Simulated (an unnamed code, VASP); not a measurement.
# One calculation of YIn3N4, two programs

```
CELL_PARAMETERS angstrom
3.61713 0.00000 0.00000
-1.80856 3.13253 0.00000
0.00000 0.00000 11.46001
ATOMIC_POSITIONS crystal
In 0.33333 0.66667 0.00363
In 0.33333 0.66667 0.49374
In 0.66667 0.33333 0.24854
Y 0.66667 0.33333 0.74447
N 0.33333 0.66667 0.19346
N 0.33333 0.66667 0.68250
N 0.66667 0.33333 0.43864
N 0.66667 0.33333 0.94501
```

Alike in both runs: task single point; functional r2SCAN; k mesh 12 × 12 × 2; no spin polarisation.

|  | VASP | unnamed code |
| --- | --- | --- |
| version | VASP 6.6.1 | unnamed code |
| potentials or method | VASP PAW PBE potentials, release 64 (In_d, Y_sv, N) | plane waves, PAW |
| plane-wave cutoff (eV) | 520 | 500 |
| occupations | gaussian, width 0.01 eV | fixed |
| valence electrons in the cell | 70 | 70 |

```csv
,VASP,unnamed code,unnamed code less VASP
gap on the k mesh at the Fermi level (eV),0.70,0.68,-0.017
pressure (GPa),0.3,0.0,-0.31
rms of the force components (eV/Å),0.009,0.001,-0.0073
```

VASP's potentials were made for PBE, not for r2SCAN. Atom by atom the forces differ by 0.008 eV/Å (rms over components).

Time and hardware:

- unnamed code: 25 s of wall time on 2 threads of an Arm Neoverse V2, started by `dft run input.yaml --threads 2 --pin off --max-ram 3686MiB --backend cpu --events-out ev --progress --plain --runs-dir out`.

Each run was timed once on a host shared with other jobs, which can slow it. A time includes anything else that the run computed. The unnamed code was a development build.
